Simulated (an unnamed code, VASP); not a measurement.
Sn2H: VASP beside the unnamed code

```
Sn H
1.0
     3.39793    0.00000    0.00000
    -1.69896    2.94269    0.00000
     0.00000    0.00000   12.01451
Sn H
4 2
Direct
  0.33333 0.66667 0.88022
  0.66667 0.33333 0.11978
  0.66667 0.33333 0.38022
  0.33333 0.66667 0.61978
  0.33333 0.66667 0.25000
  0.66667 0.33333 0.75000
```

Change from the starting cell: species swapped into the TcB2 type (P6_3/mmc, No. 194).

Alike in both runs: task relaxation of cell and atoms; functional PBE; k mesh 12 × 12 × 4; occupations gaussian, width 0.1 eV; no spin polarisation.

```csv
,VASP,unnamed code
version,VASP 6.6.1,unnamed code
potentials or method,"VASP PAW PBE potentials, release 64 (Sn_d, H)","scalar-relativistic, plane waves, PAW"
plane-wave cutoff (eV),600,420
valence electrons in the cell,58,58
```

The unnamed code gave:

| Quantity | Value |
| --- | --- |
| gap on the k mesh at the Fermi level, each at its own relaxed structure (eV) | none |
| relaxed volume (Å³/atom) | 19.79 |
| relaxed length of the cell vector where the two differ most in proportion (Å) | 12.128 |

Question: Estimate VASP's values.

Answer: gap on the k mesh at the Fermi level, each at its own relaxed structure (eV): none; relaxed volume (Å³/atom): 19.79; relaxed length of the cell vector where the two differ most in proportion (Å): 12.136.

A gap of «none» marks a metal or a gap that the smearing closes.

Noted on VASP's run: too few bands were computed for a metal, which touches its energy and stress.

Run times:

|  | VASP | unnamed code |
| --- | --- | --- |
| wall time | not given | 113 s |
| run on | 1 core | 1 thread |
| processor | AMD EPYC 7R43 (Zen 3) | Intel Xeon at 2.7 GHz |
| launch command | `mpirun -np 1 vasp_std > vasp.out` | `dft run input.yaml --threads 1 --pin off --max-ram 2560MiB --backend cpu --events-out ev --progress --plain --runs-dir out` |

Each time is that of a single run on a host shared with other jobs, which can slow it. The unnamed code's time covers its whole relaxation, of 6 steps. The unnamed code was a development build. These times show the scale of the cost.
